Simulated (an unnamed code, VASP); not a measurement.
## Bi: VASP beside the unnamed code

```xyz
2
Lattice="4.5390 0.0000 0.0000 -2.2695 3.9309 0.0000 0.0000 0.0000 11.4741" Properties=species:S:1:pos:R:3 pbc="T T T"
Bi    0.0000    2.6206    2.8685
Bi    2.2695    1.3103    8.6056
```

Change from the starting cell: zz strain of -3 %.

Alike in both runs: task single point; functional PBE; k mesh 9 × 9 × 3; occupations fermi-dirac, width 0.03 eV; no spin polarisation.

|  | VASP | unnamed code |
| --- | --- | --- |
| version | VASP 6.6.1 | unnamed code |
| potentials or method | VASP PAW PBE potentials, release 64 (Bi_d), cutoff 520 eV | all-electron LAPW, scalar-relativistic |

|  | VASP | unnamed code | unnamed code less VASP |
| --- | --- | --- | --- |
| pressure (GPa) | -3.4 | -3.4 | +0.02 |
| traceless stress, the component that is largest in VASP (GPa) | 2.94 | 2.94 | +0.001 |

The unnamed code ran all-electron here, and VASP with PAW potentials.

Neither program's run includes spin-orbit coupling.

Run times:

|  | VASP | unnamed code |
| --- | --- | --- |
| wall time | not given | 6 s |
| run on | 1 core | 1 thread |
| processor | Intel Xeon Platinum 8488C (Sapphire Rapids) | Intel Xeon Platinum 8488C (Sapphire Rapids) |
| launch command | `mpirun -np 1 vasp_std > vasp.out` | `dft run input.yaml --threads 1 --pin off --max-ram 3072MiB --backend cpu --events-out ev --progress --plain --runs-dir out` |

Each run was timed once on a shared host, so it is rough. A run may also have computed things that aren't shown. The unnamed code was a development build.
